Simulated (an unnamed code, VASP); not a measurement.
## Two plane-wave programs on Pt

```
CELL_PARAMETERS angstrom
-1.66343 1.66343 1.58422
1.66343 -1.66343 1.58422
1.50501 1.50501 -1.58422
ATOMIC_POSITIONS crystal
Pt 0.00000 0.00000 0.00000
```

Change from the starting cell: strain -0.1000 x Voigt [0, 0, 0, 0, 0, 1], atoms carried along.

Alike in both runs: task single point; functional PBEsol; k mesh 22 × 22 × 22; occupations gaussian, width 0.15 eV; no spin polarisation.

|  | VASP | unnamed code |
| --- | --- | --- |
| version | VASP 6.6.1 | unnamed code |
| potentials or method | VASP PAW PBE potentials, release 64 (Pt) | scalar-relativistic, plane waves, PAW |
| plane-wave cutoff (eV) | 520 | 420 |
| valence electrons in the cell | 10 | 18 |

VASP gave:

```
gap on the k mesh at the Fermi level (eV)                     : none
pressure (GPa)                                                : -8.0
traceless stress, the component that is largest in VASP (GPa) : 13.94
```

Task: Which values does the unnamed code return?

Result: gap on the k mesh at the Fermi level (eV): none; pressure (GPa): -7.6; traceless stress, the component that is largest in VASP (GPa): 14.02.

VASP's potentials were made for PBE, not for PBEsol. A gap of «none» marks a metal or a gap that the smearing closes. The functional is the same, so the differences come from potentials, cutoffs and numerics. VASP's potentials hold 10 valence electrons a cell and the unnamed code's 18, so a difference there can come from the potentials and not from the codes.

Neither program's run includes spin-orbit coupling.

Time and hardware:

- unnamed code: 18 s of wall time on 1 thread of an Intel Xeon Platinum 8259CL (Skylake/Cascade Lake), started by `dft run input.yaml --threads 1 --pin off --max-ram 2560MiB --backend cpu --events-out ev --progress --plain --runs-dir out`.

Each run was timed once on a host shared with other jobs, which can slow it. A time includes anything else that the run computed. The unnamed code was a development build.
